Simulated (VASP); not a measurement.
# TaBeB in VASP: a series of runs

TaBeB is run at these levels: LDA; tasks: single point, relaxation of the atoms.

All numbers are computed with VASP 6.6.1; they aren't measurements. Logs are shortened: lines on timing, memory, paths and dates and some standing lists are left out, and cuts for length are marked.

### 1 The cell of the first run

Symmetry: P-6m2, No. 187, hexagonal system. Conventional cell: a = 3.250 Å, b = 3.250 Å, c = 3.246 Å, α = 90.00°, β = 90.00°, γ = 120.00°. Within 3.3 Å of Ta (site symmetry -6m2) lie 6 Be at 2.48 Å and 6 B at 2.48 Å and 8 Ta at 3.25 Å. Be (site symmetry -6m2) has 3 B at 1.88 Å and 6 Ta at 2.48 Å within 2.5 Å. Within 2.5 Å of B (site symmetry -6m2) lie 3 Be at 1.88 Å and 6 Ta at 2.48 Å.

### 2 Single point, LDA

Contents of INCAR:

```
SYSTEM = TaBeB
  PREC = Accurate
  ENCUT = 520
  EDIFF = 1E-6
  ISMEAR = -1
  SIGMA = 0.15
  LREAL = .False.
  LASPH = .True.
  NELM = 60
  ALGO = Normal
  ISIF = 2
  LWAVE = .False.
  LCHARG = .False.
  GGA = CA
  NBANDS = 15
```

Contents of KPOINTS:

```
Automatic mesh
0
Gamma
  6 6 6
  0 0 0
```

Contents of POSCAR:

```
TaBeB
1.0
    3.2499043326      0.0000000000      0.0000000000
   -1.6249521663      2.8144997119      0.0000000000
    0.0000000000      0.0000000000      3.2461030000
Ta Be B
1 1 1
Direct
    0.3333333333      0.6666666667      0.0102707553
    0.6666666667      0.3333333333      0.5102653540
    0.0000000000      0.0000000000      0.5102698907
```

Potentials or basis: VASP PAW LDA potentials, release 64 (Ta_pv, Be, B).

Run with:

```console
$ cat potpaw_LDA.64/Ta_pv/POTCAR potpaw_LDA.64/Be/POTCAR potpaw_LDA.64/B/POTCAR > POTCAR
$ mpirun -np 1 vasp_std > vasp.out
```

OUTCAR:

```text
SYSTEM = TaBeB
   PREC = Accurate
   ENCUT = 520
   EDIFF = 1E-6
   ISMEAR = -1
   LREAL = .False.
   LASPH = .True.
   NELM = 60
   ISIF = 2
   GGA = CA

 ion  position               nearest neighbor table
   1  0.333  0.667  0.010-   2 2.48   2 2.48   2 2.48   3 2.48   3 2.48   3 2.48   3 2.48   3 2.48
                             3 2.48   2 2.48   2 2.48   2 2.48
   2  0.667  0.333  0.510-   3 1.88   3 1.88   3 1.88   1 2.48   1 2.48   1 2.48   1 2.48   1 2.48
                             1 2.48
   3  0.000  0.000  0.510-   2 1.88   2 1.88   2 1.88   1 2.48   1 2.48   1 2.48   1 2.48   1 2.48
                             1 2.48

  LATTYP: Found a hexagonal cell.
 ALAT       =     3.2499043326
 C/A-ratio  =     0.9988303248

  Lattice vectors:

 A1 = (   3.2499043326,   0.0000000000,   0.0000000000)
 A2 = (  -1.6249521663,   2.8144997119,   0.0000000000)
 A3 = (   0.0000000000,   0.0000000000,   3.2461030000)

Analysis of symmetry for initial positions (statically):
=====================================================================
 Subroutine PRICEL returns:
 Original cell was already a primitive cell.

 Routine SETGRP: Setting up the symmetry group for a
 hexagonal supercell.

 Subroutine GETGRP returns: Found  6 space group operations
 (whereof  6 operations were pure point group operations)
 out of a pool of 24 trial point group operations.

The static configuration has the point symmetry C_3v.

Analysis of symmetry for dynamics (positions and initial velocities):
=====================================================================
 Subroutine PRICEL returns:
 Original cell was already a primitive cell.

 Routine SETGRP: Setting up the symmetry group for a
 hexagonal supercell.

 Subroutine GETGRP returns: Found  6 space group operations
 (whereof  6 operations were pure point group operations)
 out of a pool of 24 trial point group operations.

The dynamic configuration has the point symmetry C_3v.

 Subroutine INISYM returns: Found  6 space group operations
 (whereof  6 operations are pure point group operations),
 and found     1 'primitive' translations

----------------------------------------------------------------------------------------

                                     Primitive cell

  volume of cell :      29.6916

  direct lattice vectors                    reciprocal lattice vectors
     3.249904333  0.000000000  0.000000000     0.307701365  0.177651466  0.000000000
    -1.624952166  2.814499712  0.000000000     0.000000000  0.355302932  0.000000000
     0.000000000  0.000000000  3.246103000     0.000000000  0.000000000  0.308061697

  length of vectors
     3.249904333  3.249904333  3.246103000     0.355302932  0.355302932  0.308061697

  position of ions in fractional coordinates (direct lattice)
     0.333333333  0.666666667  0.010270755
     0.666666667  0.333333333  0.510265354
     0.000000000  0.000000000  0.510269891

  ion indices of the primitive-cell ions
   primitive index   ion index
                 1           1
                 2           2
                 3           3

----------------------------------------------------------------------------------------

 KPOINTS: Automatic mesh

Automatic generation of k-mesh.
 Grid dimensions read from file:
 generate k-points for:    6    6    6

 Generating k-lattice:

  Cartesian coordinates                     Fractional coordinates (reciprocal lattice)
     0.051283561  0.029608578  0.000000000     0.166666667 -0.000000000  0.000000000
     0.000000000  0.059217155  0.000000000     0.000000000  0.166666667  0.000000000
     0.000000000  0.000000000  0.051343616     0.000000000  0.000000000  0.166666667

  Length of vectors
     0.059217155  0.059217155  0.051343616

  Shift w.r.t. Gamma in fractional coordinates (k-lattice)
     0.000000000  0.000000000  0.000000000

 Subroutine IBZKPT returns following result:
 ===========================================

 Found     34 irreducible k-points:

 Following reciprocal coordinates:
            Coordinates               Weight
  0.000000  0.000000  0.000000      1.000000
  0.166667 -0.000000  0.000000      6.000000
  0.333333 -0.000000  0.000000      6.000000
  0.500000 -0.000000  0.000000      3.000000
  0.166667  0.166667  0.000000      6.000000
  0.333333  0.166667  0.000000     12.000000
[... 16 lines left out ...]
  0.500000 -0.000000  0.333333      6.000000
  0.166667  0.166667  0.333333     12.000000
 [... further k-points ...]
   k-points           NKPTS =     34   k-points in BZ     NKDIM =     34   number of bands    NBANDS=     15
   number of dos      NEDOS =    301   number of ions     NIONS =      3
   total plane-waves  NPLWV =  13824
   dimension x,y,z NGX =    24 NGY =   24 NGZ =   24
   dimension x,y,z NGXF=    48 NGYF=   48 NGZF=   48
   ions per type =               1   1   1
   NGX,Y,Z   is equivalent  to a cutoff of  12.28, 12.28, 12.29 a.u.
   NGXF,Y,Z  is equivalent  to a cutoff of  24.55, 24.55, 24.58 a.u.
 SYSTEM =  TaBeB
   PREC   = accura    normal or accurate (medium, high low for compatibility)
   ISTART =      0    job   : 0-new  1-cont  2-samecut
   ICHARG =      2    charge: 1-file 2-atom 10-const
   ISPIN  =      1    spin polarized calculation?
   LNONCOLLINEAR =      F non collinear calculations
   LSORBIT =      F    spin-orbit coupling
   LASPH  =      T    aspherical Exc in radial PAW
   ENCUT  =  520.0 eV  38.22 Ry    6.18 a.u.   6.04  6.04  6.04*2*pi/ulx,y,z
   NELM   =     60;   NELMIN=  2; NELMDL= -5     # of ELM steps
   EDIFF  = 0.1E-05   stopping-criterion for ELM
   LREAL  =      F    real-space projection
   EDIFFG = 0.1E-04   stopping-criterion for IOM
   NSW    =      0    number of steps for IOM
   IBRION =     -1    ionic relax: 0-MD 1-quasi-New 2-CG
   NFREE  =      0    steps in history (QN), initial steepest desc. (CG)
   ISIF   =      2    stress and relaxation
   ISYM   =      2    0-nonsym 1-usesym 2-fastsym
   POTIM  = 0.5000    time-step for ionic-motion
   TEBEG  =    0.0;   TEEND  =   0.0 temperature during run
   PSTRESS=    0.0 pullay stress
   NELECT =      16.0000    total number of electrons
   NUPDOWN=      -1.0000    fix difference up-down
   EMIN   =  10.00;   EMAX   =-10.00  energy-range for DOS
   EFERMI =   0.00;   METHOD = LEGACY
   ISMEAR =    -1;   SIGMA  =   0.15  broadening in eV -4-tet -1-fermi 0-gaus
   EFERMI_NEDOS =   21; number of points for ismear=-14 and -15
   IALGO  =     38    algorithm
   IMIX   =      4    mixing-type and parameters
     AMIX     =   0.40;   BMIX     =  1.00
     AMIX_MAG =   1.60;   BMIX_MAG =  1.00
  volume/ion in A,a.u.               =       9.90        66.79
  Fermi-wavevector in a.u.,A,eV,Ry     =   1.332202  2.517497 24.147111  1.774763
  Thomas-Fermi vector in A             =   2.461155
   LORBIT       =      0    0 simple, 1 ext, 2 COOP (PROOUT), +10 PAW based schemes
   GGA     = CA    functional components
   LHFCALC =     F    Hartree Fock is set to
   AEXX    =    0.0000 exact exchange contribution
   IVDW    =     0    specifies the selected vdW correction
   LEPSILON=     F    determine dielectric tensor
   LRPA    =     F    only Hartree local field effects (RPA)
 non-spin polarized calculation
  energy-cutoff  :      520.00
  volume of cell :       29.69
 maximum number of plane-waves:       822
   NGX = 13   NGY = 13   NGZ = 13

 number of electron      16.0000001 magnetization

 Free energy of the ion-electron system (eV)
  ---------------------------------------------------
  ext. energy  EPLUGINS =         0.00000000
  ---------------------------------------------------
  free energy    TOTEN  =       -26.59118449 eV

  energy without entropy =      -26.56386899  energy(sigma->0) =      -26.57752674

 E-fermi :   6.9660     XC(G=0): -12.6373

 val. band max:        6.7165901126   @ k =   0.0000   0.0000   0.0000
 cond. band min:       6.9666379427   @ k =   0.0000   0.0000   0.3333
 fundamental gap:      0.2500478301
 Fermi energy:         6.9659560135

 k-point     1 :       0.0000    0.0000    0.0000
  band No.  band energies     occupation
      1     -27.1837      2.00000
      2     -27.0277      2.00000
      3     -27.0277      2.00000
      4      -4.6123      2.00000
      5       4.1341      2.00000
      6       4.3788      2.00000
      7       4.3788      2.00000
      8       6.7166      1.68113
      9       9.7183      0.00000
     10       9.7183      0.00000
     11      12.0352      0.00000
     12      12.0352      0.00000
     13      13.1350      0.00000
     14      14.1557      0.00000
     15      14.1557      0.00000

 k-point     2 :       0.1667   -0.0000    0.0000
  band No.  band energies     occupation
      1     -27.1696      2.00000
      2     -27.1257      2.00000
      3     -27.0512      2.00000
      4      -4.0818      2.00000
      5       3.4620      2.00000
      6       4.4107      2.00000
      7       4.6769      2.00000
      8       5.7505      1.99940
      9       9.4968      0.00000
     10      10.3524      0.00000
     11      10.9088      0.00000
     12      11.0645      0.00000
     13      14.0738      0.00000
     14      16.1190      0.00000
     15      16.3701      0.00000
[... 365 lines left out ...]
      3     -27.0964      2.00000
      4      -1.1303      2.00000
      5       0.9466      2.00000
      6       3.3379      2.00000
      7       3.7376      2.00000
      8       4.9974      2.00000
      9       9.9701      0.00000
     10      10.8877      0.00000
     11      12.2844      0.00000
     12      12.6672      0.00000
     13      14.7078      0.00000
     14      16.9853      0.00000
     15      19.1604      0.00000

 k-point    24 :       0.1667    0.1667    0.3333
  band No.  band energies     occupation
      1     -27.3614      2.00000
      2     -27.2259      2.00000
      3     -27.0816      2.00000
      4      -1.8271      2.00000
      5       2.0699      2.00000
      6       2.8936      2.00000
      7       4.0162      2.00000
      8       5.3061      1.99997
      9       8.3624      0.00018
     10      10.3760      0.00000
     11      11.5691      0.00000
     12      13.1716      0.00000
     13      15.3131      0.00000
     14      16.2672      0.00000
     15      18.1951      0.00000

 [... further k-points ...]

------------------------ aborting loop because EDIFF is reached ----------------------------------------

  FORCE on cell =-STRESS in cart. coord.  units (eV):
  Direction    XX          YY          ZZ          XY          YZ          ZX
  --------------------------------------------------------------------------------------
  -------------------------------------------------------------------------------------
  Total       -1.3120521     -1.3120521     -1.6754549      0.0000000      0.0000000     -0.0000000
  in kB      -70.7990726    -70.7990726    -90.4084953      0.0000000      0.0000000     -0.0000000
  external PRESSURE =     -77.3355468 kB  Pullay stress =       0.0000000 kB

 VOLUME and BASIS-vectors are now :
 -----------------------------------------------------------------------------
  energy-cutoff  :      520.00
  volume of cell :       29.69
      direct lattice vectors                 reciprocal lattice vectors
     3.249904333  0.000000000  0.000000000     0.307701365  0.177651466  0.000000000
    -1.624952166  2.814499712  0.000000000     0.000000000  0.355302932  0.000000000
     0.000000000  0.000000000  3.246103000     0.000000000  0.000000000  0.308061697

 POSITION                                       TOTAL-FORCE (eV/Angst)
 -----------------------------------------------------------------------------------
     -0.00000      1.87633      0.03334        -0.000000      0.000000     -0.000166
      1.62495      0.93817      1.65637         0.000000     -0.000000      0.000173
      0.00000      0.00000      1.65639         0.000000     -0.000000     -0.000007
 -----------------------------------------------------------------------------------
    total drift:                                0.000000     -0.000000      0.000003

  FREE ENERGIE OF THE ION-ELECTRON SYSTEM (eV)
  ---------------------------------------------------
  free  energy   TOTEN  =       -26.5911844918 eV

  energy  without entropy=      -26.5638689893  energy(sigma->0) =      -26.57752674
```

Wall time 7.5 s (1 thread of Intel Xeon Platinum 8259CL at 2.50GHz (Skylake/Cascade Lake), shared host); peak memory 0.14 GiB.

What came out:

```
Free energy            : -26.5912 eV
Pressure               : -7.7 GPa
Band gap on the k mesh : zero (bands 8 and 9 overlap by 0.40 eV)
```

Levels at points of the mesh, in eV from the Fermi level:
```
           k point  band 4  band 5  band 6  band 7  band 8  band 9  band 10  band 11  band 12  band 13
(0.00, 0.00, 0.00)  -11.58   -2.83   -2.59   -2.59   -0.25    2.75     2.75     5.07     5.07     6.17
(0.50, 0.00, 0.00)   -8.58   -6.36   -2.81   -2.65   -1.63    1.94     3.60     4.30     4.62     7.51
(0.00, 0.00, 0.50)   -8.23   -7.59   -0.80   -0.80    0.12    0.12     1.15     1.15     3.26     6.15
(0.50, 0.00, 0.50)   -8.23   -4.67   -4.44   -4.05   -1.88    4.06     4.29     5.65     6.21     7.41
```

Caveat: the k points lie up to 0.37 Å⁻¹ apart; spin-orbit coupling is left out, which moves the levels of the heavy elements.

### 3 Relaxation of the atoms, LDA

Contents of INCAR:

```
ALGO = Normal
EDIFF = 1E-6
EDIFFG = -0.005
ENCUT = 520
IBRION = 2
ISIF = 2
ISMEAR = -1
LASPH = T
LCHARG = F
LREAL = F
LWAVE = F
NELM = 60
NSW = 80
PREC = Accurate
SIGMA = 0.15
```

Contents of KPOINTS:

```
k-points
0
Gamma
  6 6 6
```

Contents of POSCAR:

```
TaBeB
1.0
    3.2499040000      0.0000000000      0.0000000000
   -1.6249520000      2.8145000000      0.0000000000
    0.0000000000      0.0000000000      3.2461030000
Ta Be B
1 1 1
Direct
    0.3333333333      0.6666666667      0.0000000000
    0.6666670000      0.3333330000      0.5308060000
    0.0000000000      0.0000000000      0.5000000000
```

Potentials or basis: VASP PAW LDA potentials, release 64 (Ta_pv, Be, B).

Run with:

```console
$ cat potpaw_LDA.64/Ta_pv/POTCAR potpaw_LDA.64/Be/POTCAR potpaw_LDA.64/B/POTCAR > POTCAR
$ mpirun -np 1 vasp_std > vasp.out
```

Wall time 17 s (1 thread of Intel Xeon Platinum 8259CL at 2.50GHz (Skylake/Cascade Lake), shared host); peak memory 0.14 GiB.

The run converged. Its results:

| Item | Value |
| --- | --- |
| Free energy | -26.5912 eV |
| Energy gained by relaxing | 16.9 meV/atom |
| Ionic steps | 5 |
| Pressure after relaxing | -7.8 GPa |
| Band gap on the k mesh | zero (bands 8 and 9 overlap by 0.40 eV) |

Stress tensor (GPa, compression positive):
```
-7.14  0.00  0.00
 0.00 -7.14  0.00
 0.00  0.00 -9.09
```

The path:
```tsv
step	energy change (eV)	largest force (eV/Å)	pressure (GPa)
1	0.0000	1.0126	-7.30
2	-0.0460	0.2260	-7.71
3	-0.0461	0.2313	-7.71
4	-0.0492	0.1292	-7.76
5	-0.0506	0.0015	-7.79
```

Final structure:
```
Ta Be B
1.0
     3.24990    0.00000    0.00000
    -1.62495    2.81450    0.00000
     0.00000    0.00000    3.24610
Ta Be B
1 1 1
Direct
  0.33333 0.66667 0.01027
  0.66667 0.33333 0.51030
  0.00000 0.00000 0.51023
```

Levels at points of the mesh, in eV from the Fermi level:
| k point | band 5 | band 6 | band 7 | band 8 | band 9 | band 10 | band 11 | band 12 |
| --- | --- | --- | --- | --- | --- | --- | --- | --- |
| (0.00, 0.00, 0.00) | -2.83 | -2.59 | -2.59 | -0.25 | 2.75 | 2.75 | 5.07 | 5.07 |
| (0.50, 0.00, 0.00) | -6.36 | -2.81 | -2.65 | -1.63 | 1.94 | 3.60 | 4.30 | 4.62 |
| (0.00, 0.00, 0.50) | -7.59 | -0.80 | -0.80 | 0.12 | 0.12 | 1.15 | 1.15 | 3.26 |
| (0.50, 0.00, 0.50) | -4.67 | -4.44 | -4.05 | -1.88 | 4.06 | 4.29 | 5.65 | 6.21 |

Caveat: the k points lie up to 0.37 Å⁻¹ apart; spin-orbit coupling is left out, which moves the levels of the heavy elements.

The gap in the log of VASP goes by the Fermi energy; the results here count the filled bands.